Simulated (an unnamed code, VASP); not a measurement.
# Two plane-wave programs on TlCClO2

```
CELL_PARAMETERS angstrom
2.98873 2.95367 0.00000
2.98873 -2.95367 0.00000
0.86437 0.00000 -9.43937
ATOMIC_POSITIONS crystal
C 0.63300 0.36700 0.50000
C 0.36700 0.63300 0.50000
Cl 0.27300 0.27300 0.88110
Cl 0.72700 0.72700 0.11890
O 0.78800 0.32800 0.61090
O 0.67200 0.21200 0.38910
O 0.21200 0.67200 0.38910
O 0.32800 0.78800 0.61090
Tl 0.77320 0.77320 0.77700
Tl 0.22680 0.22680 0.22300
```

Alike in both runs: task single point; functional PBEsol; k mesh 4 × 4 × 2; occupations methfessel-paxton of order 1, width 0.05 eV; no spin polarisation.

```csv
,VASP,unnamed code
version,VASP 6.6.1,unnamed code
potentials or method,"VASP PAW PBE potentials, release 64 (C_h, Cl, O_h, Tl_d)",PAW plane waves
plane-wave cutoff (eV),1340,420
valence electrons in the cell,72,72
```

```csv
,VASP,unnamed code,unnamed code less VASP
gap on the k mesh at the Fermi level (eV),none,none,-
pressure (GPa),-4.0,-4.0,+0.01
"traceless stress, the component that is largest in VASP (GPa)",1.97,2.07,+0.101
rms of the force components (eV/Å),0.415,0.435,+0.0204
```

VASP's potentials were made for PBE, not for PBEsol. Atom by atom the forces differ by 0.021 eV/Å (rms over components). A gap of «none» marks a metal or a gap that the smearing closes.

The k mesh is coarse, so the values compare programs but aren't converged. Spin-orbit coupling is off throughout.
